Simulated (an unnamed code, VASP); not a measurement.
## ScAl4As in VASP and in the unnamed code

```xyz
6
Lattice="4.1616 0.0000 0.0000 0.0000 4.1616 0.0000 0.0000 0.0000 6.0596" Properties=species:S:1:pos:R:3 pbc="T T T"
Sc    2.0808    2.0808    3.0298
Al    0.0000    0.0000    3.0298
Al    0.0000    0.0000    4.5770
Al    0.0000    0.0000    1.4826
Al    2.0808    2.0808    0.0000
As    0.0000    0.0000    0.0000
```

Alike in both runs: task relaxation of cell and atoms; functional PBE; k mesh 4 × 4 × 4; occupations gaussian, width 0.1 eV; no spin polarisation.

|  | VASP | unnamed code |
| --- | --- | --- |
| version | VASP 6.6.1 | unnamed code |
| potentials or method | VASP PAW PBE potentials, release 64 (Sc_sv, Al, As) | scalar-relativistic, plane waves, PAW |
| plane-wave cutoff (eV) | 600 | 420 |
| valence electrons in the cell | 28 | 38 |

```csv
,VASP,unnamed code,unnamed code less VASP
"gap on the k mesh at the Fermi level, each at its own relaxed structure (eV)",none,none,-
relaxed volume (Å³/atom),23.60,23.66,+0.065
relaxed length of the cell vector where the two differ most in proportion (Å),9.967,9.999,+0.0323
```

A gap of «none» marks a metal or a gap that the smearing closes. VASP's potentials hold 28 valence electrons a cell and the unnamed code's 38, so a difference there can come from the potentials and not from the codes.

The k mesh is coarse, so the values compare programs but aren't converged. Noted on VASP's run: the volume moved by over 15 %.

Time and hardware:

|  | VASP | unnamed code |
| --- | --- | --- |
| wall time | not given | 178 s |
| run on | 1 core | 1 thread |
| processor | Intel Xeon 6975P-C (Granite Rapids) | Intel Xeon at 2.5 GHz (Skylake/Cascade Lake) |
| launch command | `mpirun -np 1 vasp_std > vasp.out` | `dft run input.yaml --threads 1 --pin off --max-ram 2560MiB --backend cpu --events-out ev --progress --plain --runs-dir out` |

Each run was timed once on a shared host, so it is rough. The unnamed code's time covers its whole relaxation, of 20 steps. The unnamed code was a development build. These times show the scale of the cost.
